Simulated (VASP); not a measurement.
# BaF2 (Fm-3m) in VASP: single point with PBEsol

Aim: the single point of BaF2 with PBEsol.

All numbers are computed with VASP 6.6.1; they aren't measurements. Logs are shortened: lines on timing, memory, paths and dates and some standing lists are left out, and cuts for length are marked.

### 1 The cell of the first run

Symmetry: Fm-3m, No. 225, cubic system. The conventional cell has a = 6.138 Å, b = 6.138 Å, c = 6.138 Å, α = 90.00°, β = 90.00°, γ = 90.00°. Within 3.5 Å of Ba (site symmetry m-3m) lie 8 F at 2.66 Å. Within 3.5 Å of F (site symmetry -43m) lie 4 Ba at 2.66 Å and 6 F at 3.07 Å.

### 2 Single point, PBEsol

INCAR reads:

```
  ALGO = Normal
  EDIFF = 1E-6
  ENCUT = 1350
  GGA = PS
  GGA_COMPAT = F
  ISIF = 2
  ISMEAR = 0
  LASPH = T
  LCHARG = F
  LREAL = F
  LWAVE = F
  NBANDS = 19
  NELM = 120
  PREC = Accurate
  SIGMA = 0.02
```

KPOINTS reads:

```
k-points
0
Gamma
  6 6 6
```

POSCAR reads:

```
BaF2
1.0
    0.0000000000      3.0690425867      3.0690425867
    3.0690425867      0.0000000000      3.0690425867
    3.0690425867      3.0690425867      0.0000000000
Ba F
1 2
Direct
    0.0000000000      0.0000000000      0.0000000000
    0.2500000000      0.2500000000      0.2500000000
    0.7500000000      0.7500000000      0.7500000000
```

Potentials or basis: VASP PAW PBE potentials, release 64 (Ba_sv, F_h).

Command:

```console
$ cat potpaw_PBE.64/Ba_sv/POTCAR potpaw_PBE.64/F_h/POTCAR > POTCAR
$ mpirun -np 1 vasp_std > vasp.out
```

OUTCAR:

```text
EDIFF = 1E-6
   ENCUT = 1350
   GGA = PS
   ISIF = 2
   ISMEAR = 0
   LASPH = T
   LREAL = F
   NELM = 120
   PREC = Accurate

 ion  position               nearest neighbor table
   1  0.000  0.000  0.000-   3 2.66   3 2.66   3 2.66   2 2.66   3 2.66   2 2.66   2 2.66   2 2.66

   2  0.250  0.250  0.250-   1 2.66   1 2.66   1 2.66   1 2.66
   3  0.750  0.750  0.750-   1 2.66   1 2.66   1 2.66   1 2.66

  LATTYP: Found a face centered cubic cell.
 ALAT       =     6.1380851734

  Lattice vectors:

 A1 = (   0.0000000000,   3.0690425867,   3.0690425867)
 A2 = (   3.0690425867,   0.0000000000,   3.0690425867)
 A3 = (   3.0690425867,   3.0690425867,   0.0000000000)

Analysis of symmetry for initial positions (statically):
=====================================================================
 Subroutine PRICEL returns:
 Original cell was already a primitive cell.

 Routine SETGRP: Setting up the symmetry group for a
 face centered cubic supercell.

 Subroutine GETGRP returns: Found 48 space group operations
 (whereof 48 operations were pure point group operations)
 out of a pool of 48 trial point group operations.

The static configuration has the point symmetry O_h .

Analysis of symmetry for dynamics (positions and initial velocities):
=====================================================================
 Subroutine PRICEL returns:
 Original cell was already a primitive cell.

 Routine SETGRP: Setting up the symmetry group for a
 face centered cubic supercell.

 Subroutine GETGRP returns: Found 48 space group operations
 (whereof 48 operations were pure point group operations)
 out of a pool of 48 trial point group operations.

The dynamic configuration has the point symmetry O_h .

 Subroutine INISYM returns: Found 48 space group operations
 (whereof 48 operations are pure point group operations),
 and found     1 'primitive' translations

----------------------------------------------------------------------------------------

                                     Primitive cell

  volume of cell :      57.8148

  direct lattice vectors                    reciprocal lattice vectors
     0.000000000  3.069042587  3.069042587    -0.162917257  0.162917257  0.162917257
     3.069042587  0.000000000  3.069042587     0.162917257 -0.162917257  0.162917257
     3.069042587  3.069042587  0.000000000     0.162917257  0.162917257 -0.162917257

  length of vectors
     4.340281650  4.340281650  4.340281650     0.282180967  0.282180967  0.282180967

  position of ions in fractional coordinates (direct lattice)
     0.000000000  0.000000000  0.000000000
     0.250000000  0.250000000  0.250000000
     0.750000000  0.750000000  0.750000000

  ion indices of the primitive-cell ions
   primitive index   ion index
                 1           1
                 2           2
                 3           3

----------------------------------------------------------------------------------------

 KPOINTS: k-points

Automatic generation of k-mesh.
 Grid dimensions read from file:
 generate k-points for:    6    6    6

 Generating k-lattice:

  Cartesian coordinates                     Fractional coordinates (reciprocal lattice)
    -0.027152876  0.027152876  0.027152876     0.166666667  0.000000000  0.000000000
     0.027152876 -0.027152876  0.027152876     0.000000000  0.166666667  0.000000000
     0.027152876  0.027152876 -0.027152876     0.000000000  0.000000000  0.166666667

  Length of vectors
     0.047030161  0.047030161  0.047030161

  Shift w.r.t. Gamma in fractional coordinates (k-lattice)
     0.000000000  0.000000000  0.000000000

 Subroutine IBZKPT returns following result:
 ===========================================

 Found     16 irreducible k-points:

 Following reciprocal coordinates:
            Coordinates               Weight
  0.000000  0.000000  0.000000      1.000000
  0.166667  0.000000  0.000000      8.000000
  0.333333  0.000000  0.000000      8.000000
  0.500000  0.000000  0.000000      4.000000
  0.166667  0.166667  0.000000      6.000000
  0.333333  0.166667  0.000000     24.000000
[... 8 lines left out ...]
 -0.333333  0.333333  0.166667     24.000000
 -0.333333  0.500000  0.166667     12.000000
   k-points           NKPTS =     16   k-points in BZ     NKDIM =     16   number of bands    NBANDS=     19
   number of dos      NEDOS =    301   number of ions     NIONS =      3
   total plane-waves  NPLWV = 157464
   dimension x,y,z NGX =    54 NGY =   54 NGZ =   54
   dimension x,y,z NGXF=   108 NGYF=  108 NGZF=  108
   ions per type =               1   2
   NGX,Y,Z   is equivalent  to a cutoff of  20.68, 20.68, 20.68 a.u.
   NGXF,Y,Z  is equivalent  to a cutoff of  41.37, 41.37, 41.37 a.u.
 SYSTEM =  unknown system
   PREC   = accura    normal or accurate (medium, high low for compatibility)
   ISTART =      0    job   : 0-new  1-cont  2-samecut
   ICHARG =      2    charge: 1-file 2-atom 10-const
   ISPIN  =      1    spin polarized calculation?
   LNONCOLLINEAR =      F non collinear calculations
   LSORBIT =      F    spin-orbit coupling
   LASPH  =      T    aspherical Exc in radial PAW
   ENCUT  = 1350.0 eV  99.22 Ry    9.96 a.u.  13.00 13.00 13.00*2*pi/ulx,y,z
   NELM   =    120;   NELMIN=  2; NELMDL= -5     # of ELM steps
   EDIFF  = 0.1E-05   stopping-criterion for ELM
   LREAL  =      F    real-space projection
   EDIFFG = 0.1E-04   stopping-criterion for IOM
   NSW    =      0    number of steps for IOM
   IBRION =     -1    ionic relax: 0-MD 1-quasi-New 2-CG
   NFREE  =      0    steps in history (QN), initial steepest desc. (CG)
   ISIF   =      2    stress and relaxation
   ISYM   =      2    0-nonsym 1-usesym 2-fastsym
   POTIM  = 0.5000    time-step for ionic-motion
   TEBEG  =    0.0;   TEEND  =   0.0 temperature during run
   PSTRESS=    0.0 pullay stress
   NELECT =      24.0000    total number of electrons
   NUPDOWN=      -1.0000    fix difference up-down
   EMIN   =  10.00;   EMAX   =-10.00  energy-range for DOS
   EFERMI =   0.00;   METHOD = LEGACY
   ISMEAR =     0;   SIGMA  =   0.02  broadening in eV -4-tet -1-fermi 0-gaus
   EFERMI_NEDOS =   21; number of points for ismear=-14 and -15
   IALGO  =     38    algorithm
   IMIX   =      4    mixing-type and parameters
     AMIX     =   0.40;   BMIX     =  1.00
     AMIX_MAG =   1.60;   BMIX_MAG =  1.00
  volume/ion in A,a.u.               =      19.27       130.05
  Fermi-wavevector in a.u.,A,eV,Ry     =   1.221234  2.307798 20.291909  1.491413
  Thomas-Fermi vector in A             =   2.356424
   LORBIT       =      0    0 simple, 1 ext, 2 COOP (PROOUT), +10 PAW based schemes
   GGA     = PS    functional components
   LHFCALC =     F    Hartree Fock is set to
   AEXX    =    0.0000 exact exchange contribution
   IVDW    =     0    specifies the selected vdW correction
   LEPSILON=     F    determine dielectric tensor
   LRPA    =     F    only Hartree local field effects (RPA)
 non-spin polarized calculation
 Gauss-broadening in eV      SIGMA  =   0.02
  energy-cutoff  :     1350.00
  volume of cell :       57.81
 maximum number of plane-waves:      6532
 NGX is ok and might be reduce to    54

 number of electron      23.9999999 magnetization

 Free energy of the ion-electron system (eV)
  ---------------------------------------------------
  ext. energy  EPLUGINS =         0.00000000
  ---------------------------------------------------
  free energy    TOTEN  =       -17.64769266 eV

  energy without entropy =      -17.64769266  energy(sigma->0) =      -17.64769266

 E-fermi :  -1.6128     XC(G=0):  -9.0567

 val. band max:       -1.7844272445   @ k =  -0.1667   0.1667   0.0000
 cond. band min:       4.9886203742   @ k =   0.0000   0.0000   0.0000
 fundamental gap:      6.7730476187
 Fermi energy:        -1.6128024183

 k-point     1 :       0.0000    0.0000    0.0000
  band No.  band energies     occupation
      1     -24.7722      2.00000
      2     -20.6239      2.00000
      3     -20.5373      2.00000
      4      -9.5545      2.00000
      5      -9.5545      2.00000
      6      -9.5545      2.00000
[... 11 lines left out ...]
     18       9.8023      0.00000
     19      13.7690      0.00000

 k-point     2 :       0.1667    0.0000    0.0000
  band No.  band energies     occupation
      1     -24.7125      2.00000
      2     -20.6569      2.00000
      3     -20.6098      2.00000
      4      -9.6092      2.00000
      5      -9.6030      2.00000
      6      -9.6030      2.00000
[... 11 lines left out ...]
     18       9.8255      0.00000
     19      12.7137      0.00000

 k-point     3 :       0.3333    0.0000    0.0000
  band No.  band energies     occupation
      1     -24.5849      2.00000
      2     -20.8070      2.00000
      3     -20.6790      2.00000
      4      -9.6996      2.00000
      5      -9.6954      2.00000
      6      -9.6954      2.00000
[... 11 lines left out ...]
     18       9.9133      0.00000
     19      11.8449      0.00000

 k-point     4 :       0.5000    0.0000    0.0000
  band No.  band energies     occupation
      1     -24.5163      2.00000
      2     -20.8991      2.00000
      3     -20.7017      2.00000
      4      -9.7395      2.00000
      5      -9.7395      2.00000
      6      -9.7370      2.00000
[... 11 lines left out ...]
     18       9.9867      0.00000
     19      12.3486      0.00000

 k-point     5 :       0.1667    0.1667    0.0000
  band No.  band energies     occupation
      1     -24.6923      2.00000
      2     -20.6595      2.00000
      3     -20.6421      2.00000
      4      -9.6769      2.00000
      5      -9.6769      2.00000
      6      -9.5104      2.00000
[... 11 lines left out ...]
     18       9.9072      0.00000
     19      13.8322      0.00000

 k-point     6 :       0.3333    0.1667    0.0000
  band No.  band energies     occupation
      1     -24.5859      2.00000
      2     -20.7760      2.00000
      3     -20.7079      2.00000
      4      -9.7798      2.00000
      5      -9.7795      2.00000
      6      -9.5351      2.00000
[... 11 lines left out ...]
     18      10.0689      0.00000
     19      12.4775      0.00000

 k-point     7 :       0.5000    0.1667    0.0000
  band No.  band energies     occupation
      1     -24.4944      2.00000
      2     -20.8855      2.00000
      3     -20.7517      2.00000
      4      -9.8122      2.00000
      5      -9.8105      2.00000
      6      -9.6438      2.00000
[... 11 lines left out ...]
     18      10.4144      0.00000
     19      12.2624      0.00000

 k-point     8 :      -0.3333    0.1667    0.0000
  band No.  band energies     occupation
      1     -24.5177      2.00000
      2     -20.8500      2.00000
      3     -20.7489      2.00000
      4      -9.7538      2.00000
      5      -9.7420      2.00000
      6      -9.7303      2.00000
[... 11 lines left out ...]
     18      10.4962      0.00000
     19      12.2506      0.00000

 k-point     9 :      -0.1667    0.1667    0.0000
  band No.  band energies     occupation
      1     -24.6291      2.00000
      2     -20.7104      2.00000
      3     -20.7005      2.00000
      4      -9.7159      2.00000
      5      -9.6521      2.00000
      6      -9.6376      2.00000
[... 11 lines left out ...]
     18      10.0923      0.00000
     19      12.5245      0.00000

 k-point    10 :       0.3333    0.3333    0.0000
  band No.  band energies     occupation
      1     -24.5192      2.00000
      2     -20.8643      2.00000
      3     -20.7293      2.00000
      4      -9.9036      2.00000
      5      -9.9036      2.00000
      6      -9.4127      2.00000
[... 11 lines left out ...]
     18      10.1849      0.00000
     19      13.6688      0.00000

 k-point    11 :       0.5000    0.3333    0.0000
  band No.  band energies     occupation
      1     -24.4487      2.00000
      2     -20.9299      2.00000
      3     -20.7802      2.00000
      4      -9.9476      2.00000
      5      -9.9452      2.00000
      6      -9.4538      2.00000
[... 11 lines left out ...]
     18      11.3489      0.00000
     19      12.6929      0.00000

 k-point    12 :      -0.3333    0.3333    0.0000
  band No.  band energies     occupation
      1     -24.4482      2.00000
      2     -20.8811      2.00000
      3     -20.8320      2.00000
      4      -9.8785      2.00000
      5      -9.8678      2.00000
      6      -9.6096      2.00000
[... 11 lines left out ...]
     18      11.7103      0.00000
     19      13.0512      0.00000

 k-point    13 :       0.5000    0.5000    0.0000
  band No.  band energies     occupation
      1     -24.4247      2.00000
      2     -20.9832      2.00000
      3     -20.7636      2.00000
      4     -10.0092      2.00000
      5     -10.0092      2.00000
      6      -9.3587      2.00000
[... 11 lines left out ...]
     18      11.3091      0.00000
     19      13.3885      0.00000

 k-point    14 :       0.5000    0.3333    0.1667
  band No.  band energies     occupation
      1     -24.4955      2.00000
      2     -20.8541      2.00000
      3     -20.7808      2.00000
      4      -9.9017      2.00000
      5      -9.8011      2.00000
      6      -9.5670      2.00000
[... 11 lines left out ...]
     18      10.8420      0.00000
     19      12.8341      0.00000

 k-point    15 :      -0.3333    0.3333    0.1667
  band No.  band energies     occupation
      1     -24.4482      2.00000
      2     -20.8815      2.00000
      3     -20.8316      2.00000
      4      -9.9603      2.00000
      5      -9.6982      2.00000
      6      -9.6974      2.00000
[... 11 lines left out ...]
     18      11.7888      0.00000
     19      12.4426      0.00000

 k-point    16 :      -0.3333    0.5000    0.1667
  band No.  band energies     occupation
      1     -24.4246      2.00000
      2     -20.9300      2.00000
      3     -20.8202      2.00000
      4     -10.0248      2.00000
      5      -9.8464      2.00000
      6      -9.5211      2.00000
[... 11 lines left out ...]
     18      12.8781      0.00000
     19      13.1239      0.00000

------------------------ aborting loop because EDIFF is reached ----------------------------------------

  FORCE on cell =-STRESS in cart. coord.  units (eV):
  Direction    XX          YY          ZZ          XY          YZ          ZX
  --------------------------------------------------------------------------------------
  -------------------------------------------------------------------------------------
  Total        0.4169421      0.4169421      0.4169421      0.0000000      0.0000000     -0.0000000
  in kB       11.5544046     11.5544046     11.5544046      0.0000000      0.0000000     -0.0000000
  external PRESSURE =      11.5544046 kB  Pullay stress =       0.0000000 kB

 VOLUME and BASIS-vectors are now :
 -----------------------------------------------------------------------------
  energy-cutoff  :     1350.00
  volume of cell :       57.81
      direct lattice vectors                 reciprocal lattice vectors
     0.000000000  3.069042587  3.069042587    -0.162917257  0.162917257  0.162917257
     3.069042587  0.000000000  3.069042587     0.162917257 -0.162917257  0.162917257
     3.069042587  3.069042587  0.000000000     0.162917257  0.162917257 -0.162917257

 POSITION                                       TOTAL-FORCE (eV/Angst)
 -----------------------------------------------------------------------------------
      0.00000      0.00000      0.00000         0.000000     -0.000000      0.000000
      1.53452      1.53452      1.53452        -0.000000      0.000000     -0.000000
      4.60356      4.60356      4.60356         0.000000     -0.000000      0.000000
 -----------------------------------------------------------------------------------
    total drift:                                0.000000      0.000000      0.000000

  FREE ENERGIE OF THE ION-ELECTRON SYSTEM (eV)
  ---------------------------------------------------
  free  energy   TOTEN  =       -17.6476926613 eV

  energy  without entropy=      -17.6476926613  energy(sigma->0) =      -17.64769266
```

It took 78 s on 1 thread of Intel Xeon Platinum 8259CL at 2.50GHz (Skylake/Cascade Lake), shared host; peak memory 0.42 GiB.

What came out:

| Property | Result |
| --- | --- |
| Free energy | -17.6477 eV |
| Pressure | 1.2 GPa |
| Band gap on the k mesh | 6.77 eV (least direct gap 6.85 eV) |

Caveat: the PAW data sets were made with another functional, which shifts forces and pressure a little; spin-orbit coupling is left out, which moves the levels of the heavy elements. A k mesh can miss the band edges.
